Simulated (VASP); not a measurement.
# Tm2I3 (P6/mmm) in VASP: single point with PBE

Aim: the single point of Tm2I3 with PBE.

Program: VASP 6.6.1. These are calculated values, not measurements. Logs are shortened: lines on timing, memory, paths and dates and some standing lists are left out, and cuts for length are marked.

## Step 1: The cell of the first run

Symmetry: P6/mmm, No. 191, hexagonal system. Conventional cell: a = 7.324 Å, b = 7.324 Å, c = 4.769 Å, α = 90.00°, β = 90.00°, γ = 120.00°. Within 2.8 Å of Tm (site symmetry -6m2) lie 3 I at 2.11 Å. Within 2.8 Å of I (site symmetry mmm) lie 2 Tm at 2.11 Å.

The cell was generated, and may not be a known phase.

## Step 2: Single point, PBE

The input, INCAR:

```
SYSTEM = Tm2I3
ALGO     = Normal         ! electronic algorithm
EDIFF    = 1E-7           ! SCF threshold, eV
ENCUT    = 520            ! plane-wave cutoff, eV
GGA      = PE             ! functional
ISIF     = 2              ! what is computed and relaxed
ISMEAR   = 0              ! smearing method
LASPH    = .True.         ! aspherical terms in the spheres
LCHARG   = .True.         ! write CHGCAR
LELF     = .True.         ! ELF
LREAL    = .False.        ! projectors in reciprocal space
LVHAR    = .True.       
LWAVE    = .False.        ! write WAVECAR
NBANDS   = 42             ! bands
NELM     = 100            ! most SCF steps
PREC     = Accurate       ! precision mode
SIGMA    = 0.1            ! smearing width, eV
```

The input, KPOINTS:

```
k-points
0
Gamma
  3 3 4
  0 0 0
```

The input, POSCAR:

```
Tm2I3
1.0
    7.3237088900      0.0000000000      0.0000000000
   -3.6618544400      6.3425179400      0.0000000000
    0.0000000000      0.0000000000      4.7692487900
Tm I
2 3
Direct
    0.3333333300      0.6666666700      0.0000000000
    0.6666666700      0.3333333300      0.0000000000
    0.5000000000      0.0000000000      0.0000000000
    0.0000000000      0.5000000000      0.0000000000
    0.5000000000      0.5000000000      0.0000000000
```

Potentials or basis: VASP PAW PBE potentials, release 64 (Tm, I).

Started as:

```
$ cat potpaw_PBE.64/Tm/POTCAR potpaw_PBE.64/I/POTCAR > POTCAR
$ mpirun -np 1 vasp_std > vasp.out
```

OUTCAR:

```text
SYSTEM = Tm2I3
   EDIFF = 1E-7
   ENCUT = 520
   GGA = PE
   ISIF = 2
   ISMEAR = 0
   LASPH = .True.
   LREAL = .False.
   NELM = 100
   PREC = Accurate

 ion  position               nearest neighbor table
   1  0.333  0.667  0.000-   3 2.11   4 2.11   5 2.11
   2  0.667  0.333  0.000-   3 2.11   4 2.11   5 2.11
   3  0.500  0.000  0.000-   1 2.11   2 2.11
   4  0.000  0.500  0.000-   1 2.11   2 2.11
   5  0.500  0.500  0.000-   1 2.11   2 2.11

  LATTYP: Found a hexagonal cell.
 ALAT       =     7.3237088900
 C/A-ratio  =     0.6512067672

  Lattice vectors:

 A1 = (   7.3237088900,   0.0000000000,   0.0000000000)
 A2 = (  -3.6618544400,   6.3425179400,   0.0000000000)
 A3 = (   0.0000000000,   0.0000000000,   4.7692487900)

Analysis of symmetry for initial positions (statically):
=====================================================================
 Subroutine PRICEL returns:
 Original cell was already a primitive cell.

 Routine SETGRP: Setting up the symmetry group for a
 hexagonal supercell.

 Subroutine GETGRP returns: Found 24 space group operations
 (whereof 24 operations were pure point group operations)
 out of a pool of 24 trial point group operations.

The static configuration has the point symmetry D_6h.

Analysis of symmetry for dynamics (positions and initial velocities):
=====================================================================
 Subroutine PRICEL returns:
 Original cell was already a primitive cell.

 Routine SETGRP: Setting up the symmetry group for a
 hexagonal supercell.

 Subroutine GETGRP returns: Found 24 space group operations
 (whereof 24 operations were pure point group operations)
 out of a pool of 24 trial point group operations.

The dynamic configuration has the point symmetry D_6h.

 Subroutine INISYM returns: Found 24 space group operations
 (whereof 24 operations are pure point group operations),
 and found     1 'primitive' translations

----------------------------------------------------------------------------------------

                                     Primitive cell

  volume of cell :     221.5352

  direct lattice vectors                    reciprocal lattice vectors
     7.323708890  0.000000000  0.000000000     0.136542838  0.078833045  0.000000000
    -3.661854440  6.342517940  0.000000000     0.000000000  0.157666089  0.000000000
     0.000000000  0.000000000  4.769248790     0.000000000  0.000000000  0.209676627

  length of vectors
     7.323708890  7.323708880  4.769248790     0.157666089  0.157666089  0.209676627

  position of ions in fractional coordinates (direct lattice)
     0.333333330  0.666666670  0.000000000
     0.666666670  0.333333330  0.000000000
     0.500000000  0.000000000  0.000000000
     0.000000000  0.500000000  0.000000000
     0.500000000  0.500000000  0.000000000

  ion indices of the primitive-cell ions
   primitive index   ion index
                 1           1
                 2           2
                 3           3
                 4           4
                 5           5

----------------------------------------------------------------------------------------

 KPOINTS: k-points

Automatic generation of k-mesh.
 Grid dimensions read from file:
 generate k-points for:    3    3    4

 Generating k-lattice:

  Cartesian coordinates                     Fractional coordinates (reciprocal lattice)
     0.045514279  0.026277682  0.000000000     0.333333333  0.000000000  0.000000000
     0.000000000  0.052555363  0.000000000     0.000000000  0.333333333  0.000000000
     0.000000000  0.000000000  0.052419157     0.000000000  0.000000000  0.250000000

  Length of vectors
     0.052555363  0.052555363  0.052419157

  Shift w.r.t. Gamma in fractional coordinates (k-lattice)
     0.000000000  0.000000000  0.000000000

 Subroutine IBZKPT returns following result:
 ===========================================

 Found      9 irreducible k-points:

 Following reciprocal coordinates:
            Coordinates               Weight
  0.000000  0.000000  0.000000      1.000000
  0.333333  0.000000  0.000000      6.000000
  0.333333  0.333333  0.000000      2.000000
  0.000000  0.000000  0.250000      2.000000
  0.333333  0.000000  0.250000     12.000000
  0.333333  0.333333  0.250000      4.000000
  0.000000  0.000000  0.500000      1.000000
  0.333333  0.000000  0.500000      6.000000
  0.333333  0.333333  0.500000      2.000000
   k-points           NKPTS =      9   k-points in BZ     NKDIM =      9   number of bands    NBANDS=     42
   number of dos      NEDOS =    301   number of ions     NIONS =      5
   total plane-waves  NPLWV = 104976
   dimension x,y,z NGX =    54 NGY =   54 NGZ =   36
   dimension x,y,z NGXF=   108 NGYF=  108 NGZF=   72
   ions per type =               2   3
   NGX,Y,Z   is equivalent  to a cutoff of  12.26, 12.26, 12.55 a.u.
   NGXF,Y,Z  is equivalent  to a cutoff of  24.52, 24.52, 25.10 a.u.
 SYSTEM =  Tm2I3
   PREC   = accura    normal or accurate (medium, high low for compatibility)
   ISTART =      0    job   : 0-new  1-cont  2-samecut
   ICHARG =      2    charge: 1-file 2-atom 10-const
   ISPIN  =      1    spin polarized calculation?
   LNONCOLLINEAR =      F non collinear calculations
   LSORBIT =      F    spin-orbit coupling
   LASPH  =      T    aspherical Exc in radial PAW
   ENCUT  =  520.0 eV  38.22 Ry    6.18 a.u.  13.62 13.62  8.87*2*pi/ulx,y,z
   NELM   =    100;   NELMIN=  2; NELMDL= -5     # of ELM steps
   EDIFF  = 0.1E-06   stopping-criterion for ELM
   LREAL  =      F    real-space projection
   EDIFFG = 0.1E-05   stopping-criterion for IOM
   NSW    =      0    number of steps for IOM
   IBRION =     -1    ionic relax: 0-MD 1-quasi-New 2-CG
   NFREE  =      0    steps in history (QN), initial steepest desc. (CG)
   ISIF   =      2    stress and relaxation
   ISYM   =      2    0-nonsym 1-usesym 2-fastsym
   POTIM  = 0.5000    time-step for ionic-motion
   TEBEG  =    0.0;   TEEND  =   0.0 temperature during run
   PSTRESS=    0.0 pullay stress
   NELECT =      67.0000    total number of electrons
   NUPDOWN=      -1.0000    fix difference up-down
   EMIN   =  10.00;   EMAX   =-10.00  energy-range for DOS
   EFERMI =   0.00;   METHOD = LEGACY
   ISMEAR =     0;   SIGMA  =   0.10  broadening in eV -4-tet -1-fermi 0-gaus
   EFERMI_NEDOS =   21; number of points for ismear=-14 and -15
   IALGO  =     38    algorithm
   IMIX   =      4    mixing-type and parameters
     AMIX     =   0.40;   BMIX     =  1.00
     AMIX_MAG =   1.60;   BMIX_MAG =  1.00
  volume/ion in A,a.u.               =      44.31       299.00
  Fermi-wavevector in a.u.,A,eV,Ry     =   1.098885  2.076591 16.429686  1.207548
  Thomas-Fermi vector in A             =   2.235270
   LORBIT       =      0    0 simple, 1 ext, 2 COOP (PROOUT), +10 PAW based schemes
   GGA     = PE    functional components
   LHFCALC =     F    Hartree Fock is set to
   AEXX    =    0.0000 exact exchange contribution
   IVDW    =     0    specifies the selected vdW correction
   LEPSILON=     F    determine dielectric tensor
   LRPA    =     F    only Hartree local field effects (RPA)
 non-spin polarized calculation
 Gauss-broadening in eV      SIGMA  =   0.10
  energy-cutoff  :      520.00
  volume of cell :      221.54
 maximum number of plane-waves:      6030
 NGX is ok and might be reduce to    54
   NGX = 27   NGY = 27   NGZ = 17

 number of electron      67.0000025 magnetization

 Free energy of the ion-electron system (eV)
  ---------------------------------------------------
  ext. energy  EPLUGINS =         0.00000000
  ---------------------------------------------------
  free energy    TOTEN  =        13.01876131 eV

  energy without entropy =       13.11330058  energy(sigma->0) =       13.06603095

 E-fermi :   2.7926     XC(G=0):  -7.0712

 val. band max:        2.7863185958   @ k =   0.0000   0.0000   0.0000
 cond. band min:       2.7959474472   @ k =   0.3333   0.0000   0.2500
 fundamental gap:      0.0096288514
 Fermi energy:         2.7925905820

 k-point     1 :       0.0000    0.0000    0.0000
  band No.  band energies     occupation
      1     -47.2458      2.00000
      2     -47.1929      2.00000
      3     -22.5337      2.00000
      4     -22.5337      2.00000
      5     -22.2948      2.00000
      6     -22.2947      2.00000
[... 34 lines left out ...]
     41       5.0081      0.00000
     42       7.3357      0.00000

 k-point     2 :       0.3333    0.0000    0.0000
  band No.  band energies     occupation
      1     -47.2347      2.00000
      2     -47.2041      2.00000
      3     -22.5514      2.00000
      4     -22.4994      2.00000
      5     -22.3366      2.00000
      6     -22.2751      2.00000
[... 34 lines left out ...]
     41       5.6110      0.00000
     42       6.6240      0.00000

 k-point     3 :       0.3333    0.3333    0.0000
  band No.  band energies     occupation
      1     -47.2194      2.00000
      2     -47.2194      2.00000
      3     -22.5683      2.00000
      4     -22.4203      2.00000
      5     -22.4203      2.00000
      6     -22.2563      2.00000
[... 34 lines left out ...]
     41       5.9261      0.00000
     42       6.4404      0.00000

 k-point     4 :       0.0000    0.0000    0.2500
  band No.  band energies     occupation
      1     -47.2458      2.00000
      2     -47.1928      2.00000
      3     -22.5326      2.00000
      4     -22.5326      2.00000
      5     -22.2943      2.00000
      6     -22.2943      2.00000
[... 34 lines left out ...]
     41       5.3229      0.00000
     42       7.6235      0.00000

 k-point     5 :       0.3333    0.0000    0.2500
  band No.  band energies     occupation
      1     -47.2346      2.00000
      2     -47.2040      2.00000
      3     -22.5502      2.00000
      4     -22.4984      2.00000
      5     -22.3360      2.00000
      6     -22.2747      2.00000
[... 34 lines left out ...]
     41       5.8132      0.00000
     42       6.2986      0.00000

 k-point     6 :       0.3333    0.3333    0.2500
  band No.  band energies     occupation
      1     -47.2193      2.00000
      2     -47.2193      2.00000
      3     -22.5671      2.00000
      4     -22.4195      2.00000
      5     -22.4195      2.00000
      6     -22.2559      2.00000
[... 34 lines left out ...]
     41       5.7128      0.00000
     42       6.7362      0.00000

 k-point     7 :       0.0000    0.0000    0.5000
  band No.  band energies     occupation
      1     -47.2457      2.00000
      2     -47.1927      2.00000
      3     -22.5315      2.00000
      4     -22.5315      2.00000
      5     -22.2939      2.00000
      6     -22.2939      2.00000
[... 34 lines left out ...]
     41       5.8305      0.00000
     42       5.9199      0.00000

 k-point     8 :       0.3333    0.0000    0.5000
  band No.  band energies     occupation
      1     -47.2345      2.00000
      2     -47.2040      2.00000
      3     -22.5491      2.00000
      4     -22.4973      2.00000
      5     -22.3354      2.00000
      6     -22.2743      2.00000
[... 34 lines left out ...]
     41       5.8343      0.00000
     42       5.8939      0.00000

 k-point     9 :       0.3333    0.3333    0.5000
  band No.  band energies     occupation
      1     -47.2193      2.00000
      2     -47.2193      2.00000
      3     -22.5660      2.00000
      4     -22.4187      2.00000
      5     -22.4187      2.00000
      6     -22.2555      2.00000
[... 34 lines left out ...]
     41       5.7222      0.00000
     42       6.9998      0.00000

------------------------ aborting loop because EDIFF is reached ----------------------------------------

  FORCE on cell =-STRESS in cart. coord.  units (eV):
  Direction    XX          YY          ZZ          XY          YZ          ZX
  --------------------------------------------------------------------------------------
  -------------------------------------------------------------------------------------
  Total      119.0765540    119.0765537     -0.7744579      0.0000001      0.0000000      0.0000000
  in kB      861.1802964    861.1802941     -5.6010009      0.0000007      0.0000000      0.0000000
  external PRESSURE =     572.2531965 kB  Pullay stress =       0.0000000 kB

 VOLUME and BASIS-vectors are now :
 -----------------------------------------------------------------------------
  energy-cutoff  :      520.00
  volume of cell :      221.54
      direct lattice vectors                 reciprocal lattice vectors
     7.323708890  0.000000000  0.000000000     0.136542838  0.078833045  0.000000000
    -3.661854440  6.342517940  0.000000000     0.000000000  0.157666089  0.000000000
     0.000000000  0.000000000  4.769248790     0.000000000  0.000000000  0.209676627

 POSITION                                       TOTAL-FORCE (eV/Angst)
 -----------------------------------------------------------------------------------
     -0.00000      4.22835      0.00000        -0.000000     -0.000000      0.000000
      3.66185      2.11417      0.00000         0.000000      0.000000      0.000000
      3.66185      0.00000      0.00000         0.000000      0.000000      0.000000
     -1.83093      3.17126      0.00000         0.000000      0.000000      0.000000
      1.83093      3.17126      0.00000         0.000000      0.000000      0.000000
 -----------------------------------------------------------------------------------
    total drift:                                0.000000      0.000000      0.000000

  FREE ENERGIE OF THE ION-ELECTRON SYSTEM (eV)
  ---------------------------------------------------
  free  energy   TOTEN  =        13.0187613143 eV

  energy  without entropy=       13.1133005768  energy(sigma->0) =       13.06603095
```

Run time: 4.7 min. Hardware: 1 thread of Intel Xeon 6975P-C (Granite Rapids), shared host; peak memory 0.35 GiB.

Results:

| Quantity | Value |
| --- | --- |
| Free energy | 13.0188 eV |
| Pressure | 57.2 GPa |
| Band gap on the k mesh | zero (an odd number of electrons rules out a gap without spin polarisation) |

Stress tensor (GPa, compression positive):
```
86.12  0.00  0.00
 0.00 86.12  0.00
 0.00  0.00 -0.56
```

Caveat: the stress differs along the axes, from -1 to 86 GPa; spin-orbit coupling is left out, which moves the levels of the heavy elements; an odd number of electrons without spin polarisation forces a metal; a magnetic or distorted state may lie lower; the run has no spin polarisation; semilocal functionals describe open f shells poorly, which spoils levels, moments and volumes. Spin polarisation is off, so any magnetic state and its effect on volume and gap are missing.
